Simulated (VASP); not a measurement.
**Si (a cell with a defect): single point with PBE**

The system is Si (a cell with a defect).

```
Si
1.0
     0.00000    5.43000    5.43000
     5.43000    0.00000    5.43000
     5.43000    5.43000    0.00000
Si
17
Direct
  0.99306 0.99281 0.02247
  0.12302 0.12261 0.13415
  0.00141 0.00137 0.50629
  0.11694 0.11684 0.64981
  0.01856 0.49378 0.99503
  0.12362 0.62134 0.13364
  0.00148 0.49136 0.50581
  0.16488 0.60707 0.62075
  0.49419 0.01814 0.99491
  0.62161 0.12334 0.13352
  0.49147 0.00147 0.50569
  0.60712 0.16484 0.62065
  0.49482 0.49456 0.99443
  0.65134 0.65089 0.04887
  0.52329 0.52330 0.43014
  0.60752 0.60756 0.62028
  0.78873 0.78863 0.63454
```

```
Program                : VASP 6.6.1
Task                   : single point
Functional             : PBE
Potentials or basis    : VASP PAW PBE potentials, release 64 (Si)
Cutoff                 : 400 eV
k mesh                 : 2 × 2 × 2
Occupations            : fermi-dirac, width 0.02 eV
Spin                   : no spin polarisation
Dipole correction      : no
Further INCAR settings : ALGO = Normal; EDIFF = 1e-06; NBANDS = 48
```

* Pressure: 4.4 GPa
* Largest force: 0.017 eV/Å
* Band gap on the k mesh: zero (bands 34 and 35 overlap by 0.07 eV)

Forces in eV/Å, atoms in the order of the input:
```
Si   0.003  0.003 -0.005
Si  -0.011 -0.013  0.005
Si   0.002  0.003 -0.006
Si   0.010  0.011 -0.006
Si  -0.001 -0.008 -0.001
Si   0.001 -0.015  0.003
Si   0.012  0.008 -0.001
Si   0.003 -0.007  0.002
Si  -0.005  0.000 -0.002
Si  -0.014  0.001  0.004
Si   0.009  0.014 -0.002
Si  -0.009  0.003  0.003
Si   0.003  0.002 -0.009
Si  -0.004 -0.008 -0.008
Si   0.001  0.003  0.008
Si  -0.002 -0.001  0.017
Si   0.003  0.003 -0.002
```

Stress tensor (GPa, compression positive):
```
 4.36 -0.48  0.48
-0.48  4.36  0.48
 0.48  0.48  4.38
```

Levels at points of the mesh, in eV from the Fermi level:
```csv
k point,band 32,band 33,band 34,band 35,band 36,band 37
"(0.00, 0.00, 0.00)",-0.72,-0.71,-0.51,-0.06,-0.06,0.25
"(0.50, 0.00, 0.00)",-1.37,-0.89,-0.17,0.18,0.69,0.91
"(0.00, 0.50, 0.00)",-1.37,-0.88,-0.17,0.18,0.70,0.92
"(0.00, 0.00, 0.50)",-1.31,-1.31,-0.27,0.37,0.37,1.18
"(0.50, 0.50, 0.50)",-1.36,-0.88,-0.17,0.18,0.70,0.92
"(0.50, 0.50, 0.00)",-1.72,-0.79,0.01,0.38,1.29,1.45
"(0.00, 0.50, 0.50)",-1.72,-0.79,0.01,0.38,1.29,1.45
"(0.50, 0.00, 0.50)",-1.72,-0.79,0.01,0.38,1.29,1.45
```

Run time: 110 s on 1 thread of Intel Xeon 8481C, with other jobs on the host, peak memory 0.34 GiB.

Caveat: the k points lie up to 0.50 Å⁻¹ apart.
